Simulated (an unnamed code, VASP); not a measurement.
## BaTe in VASP and in the unnamed code

```xyz
4
Lattice="5.9702 0.0000 0.0000 -2.9851 5.1704 0.0000 0.0000 0.0000 7.0024" Properties=species:S:1:pos:R:3 pbc="T T T"
Ba    2.9851    1.7235    0.4383
Ba    0.0000    3.4469    3.9395
Te    2.9851    1.7235    3.9397
Te    0.0000    3.4469    0.4384
```

Alike in both runs: task single point; functional PBE; k mesh 8 × 8 × 4; occupations gaussian, width 0.05 eV; collinear spin.

|  | VASP | unnamed code |
| --- | --- | --- |
| version | VASP 6.6.1 | unnamed code |
| potentials or method | VASP PAW PBE potentials, release 64 (Ba_sv, Te) | scalar-relativistic, plane waves, PAW |
| plane-wave cutoff (eV) | 520 | 450 |
| valence electrons in the cell | 32 | 52 |

|  | VASP | unnamed code | unnamed code less VASP |
| --- | --- | --- | --- |
| pressure (GPa) | 0.3 | 0.0 | -0.24 |

VASP's potentials hold 32 valence electrons a cell and the unnamed code's 52, so a difference there can come from the potentials and not from the codes. The unnamed code's warnings: no starting moments.

Neither program's run includes spin-orbit coupling.

Run times:

|  | VASP | unnamed code |
| --- | --- | --- |
| wall time | not given | 13 s |
| run on | 1 core | 2 threads |
| processor | virtual AMD Turin | Arm Neoverse V2 |
| launch command | `mpirun -np 1 vasp_std > vasp.out` | `dft run input.yaml --threads 2 --pin off --max-ram 2662MiB --backend cpu --events-out ev --progress --plain --runs-dir out` |

Each time is that of a single run on a shared host, so it is rough. A run may also have computed things that aren't shown. The unnamed code was a development build. These times show the scale of the cost.
